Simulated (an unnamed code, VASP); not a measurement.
## One calculation of In26P27, two programs

```
In P
1.0
     0.00000    8.79150    8.79150
     8.79150    0.00000    8.79150
     8.79150    8.79150    0.00000
In P
26 27
Direct
  0.00178 0.00168 0.32640
  0.00179 0.00158 0.67009
  0.00181 0.32632 0.00167
  0.00055 0.33310 0.33312
  0.00189 0.32629 0.67008
  0.00171 0.67002 0.00156
  0.00178 0.67005 0.32645
  0.00002 0.66659 0.66659
  0.32628 0.00175 0.00165
  0.33326 0.00039 0.33308
  0.32646 0.00172 0.67001
  0.33326 0.33311 0.00036
  0.33327 0.33314 0.33308
  0.33283 0.33268 0.66716
  0.32643 0.67012 0.00161
  0.33285 0.66720 0.33262
  0.33286 0.66720 0.66717
  0.67011 0.00156 0.00155
  0.67022 0.00161 0.32649
  0.66668 0.99989 0.66664
  0.67021 0.32645 0.00161
  0.66734 0.33269 0.33263
  0.66735 0.33271 0.66718
  0.66664 0.66663 0.99987
  0.66735 0.66720 0.33267
  0.66672 0.66658 0.66665
  0.07732 0.07738 0.07743
  0.08296 0.08280 0.41710
  0.07754 0.07733 0.76754
  0.08297 0.41703 0.08281
  0.08297 0.41705 0.41707
  0.08276 0.41622 0.75046
  0.07750 0.76722 0.07750
  0.08276 0.75050 0.41621
  0.08276 0.75043 0.75039
  0.41711 0.08281 0.08276
  0.41723 0.08283 0.41700
  0.41633 0.08261 0.75047
  0.41720 0.41711 0.08275
  0.41676 0.41661 0.41654
  0.41678 0.41660 0.74993
  0.41627 0.75057 0.08251
  0.41677 0.74997 0.41655
  0.41637 0.75052 0.75043
  0.76711 0.07750 0.07756
  0.75062 0.08261 0.41627
  0.75063 0.08259 0.75039
  0.75062 0.41627 0.08254
  0.75013 0.41661 0.41656
  0.75071 0.41621 0.75043
  0.75055 0.75042 0.08255
  0.75063 0.75044 0.41627
  0.75007 0.74994 0.74991
```

Alike in both runs: functional PBE; k mesh 1 × 1 × 1; occupations gaussian, width 0.05 eV; collinear spin.

The unnamed code relaxed the structure, and its values are those at the end. VASP's run is a single point on that final structure, the one shown.

|  | VASP | unnamed code |
| --- | --- | --- |
| version | VASP 6.6.1 | unnamed code |
| potentials or method | VASP PAW PBE potentials, release 64 (In_d, P) | scalar-relativistic, plane waves, PAW |
| plane-wave cutoff (eV) | 400 | 420 |
| valence electrons in the cell | 473 | 473 |

```tsv
	VASP	unnamed code	unnamed code less VASP
rms of the force components (eV/Å)	0.003	0.002	-0.0015
net moment per atom (μB)	0.06	0.06	0.000
size of the moment on the site where the two differ most (μB)	0.20	0.25	+0.049
```

Site moments also hang on the region over which each program counts them.

Run times:

|  | unnamed code | VASP |
| --- | --- | --- |
| wall time | 41 s | not given |
| run on | 8 threads | 1 core |
| processor | Intel Xeon Platinum 8259CL (Skylake/Cascade Lake) | Intel Xeon Platinum 8259CL (Skylake/Cascade Lake) |
| launch command | `dft run input.yaml --threads 8 --pin off --max-ram 16384MiB --backend cpu --events-out ev --progress --plain --runs-dir out` | `mpirun -np 1 vasp_gam > vasp.out` |

Each time is that of a single run on a shared host, so it is rough. The unnamed code's time covers its whole relaxation, of 4 steps. The unnamed code was a development build. These times show the scale of the cost.
